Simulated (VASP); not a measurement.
Wanted: the native input for a VASP 6.6.1 run.

```yaml
Task: electric field gradients
Functional: r2SCAN
Potentials_or_basis: VASP PAW PBE potentials, release 64 (Ba_sv, S)
Cutoff: 440 eV
k_mesh: 7 × 7 × 7
Occupations: fermi-dirac, width 0.02 eV
Spin: no spin polarisation
Dipole_correction: no
Further_INCAR_settings: ALGO = Normal; EDIFF = 1e-08; NBANDS = 15
```

BaS:

```xyz
2
Lattice="0.0000 3.2889 3.2889 3.2889 0.0000 3.2889 3.2889 3.2889 0.0000" Properties=species:S:1:pos:R:3 pbc="T T T"
Ba    0.0000    0.0000    0.0000
S     3.2889    3.2889    3.2889
```

The input as run:

POSCAR

```
BaS
1.0
    0.0000000000      3.2889402211      3.2889402211
    3.2889402211      0.0000000000      3.2889402211
    3.2889402211      3.2889402211      0.0000000000
Ba S
1 1
Direct
    0.0000000000      0.0000000000      0.0000000000
    0.5000000000      0.5000000000      0.5000000000
```

INCAR.step1

```
PREC = Accurate
ENCUT = 440
ISMEAR = -1
SIGMA = 0.02
LREAL = F
LASPH = T
NELM = 120
NBANDS = 15
GGA = PE
ALGO = Normal
EDIFF = 1E-5
LWAVE = T
LCHARG = F
GGA_COMPAT = F
```

INCAR.step2

```
PREC = Accurate
ENCUT = 440
EDIFF = 1E-8
ISMEAR = -1
SIGMA = 0.02
LREAL = F
LASPH = T
NELM = 120
ALGO = Normal
ISIF = 2
LWAVE = F
LCHARG = F
METAGGA = R2SCAN
LMIXTAU = T
LEFG = T
NBANDS = 15
ISTART = 1
GGA_COMPAT = F
```

KPOINTS

```
Automatic mesh
0
Gamma
  7 7 7
```

Potentials or basis: VASP PAW PBE potentials, release 64 (Ba_sv, S).

Command:

```bash
$ cat potpaw_PBE.64/Ba_sv/POTCAR potpaw_PBE.64/S/POTCAR > POTCAR
$ cp INCAR.step1 INCAR
$ mpirun -np 1 vasp_std > vasp.out
$ cp INCAR.step2 INCAR
$ mpirun -np 1 vasp_std > vasp.out
```

Results of the run:

* Pressure: -2.3 GPa
* Band gap on the k mesh: 2.65 eV (least direct gap 2.83 eV)
* Largest electric field gradient by atom: under 0.05 V/Å² on every atom

Caveat: the PAW data sets were made with another functional, which shifts forces and pressure a little; spin-orbit coupling is left out, which moves the levels of the heavy elements; an odd mesh through Γ misses points on the zone boundary, where band edges can lie.

Wall time 2.4 min on 1 thread of Intel Xeon 8259CL, with other jobs on the host, peak memory 0.19 GiB.
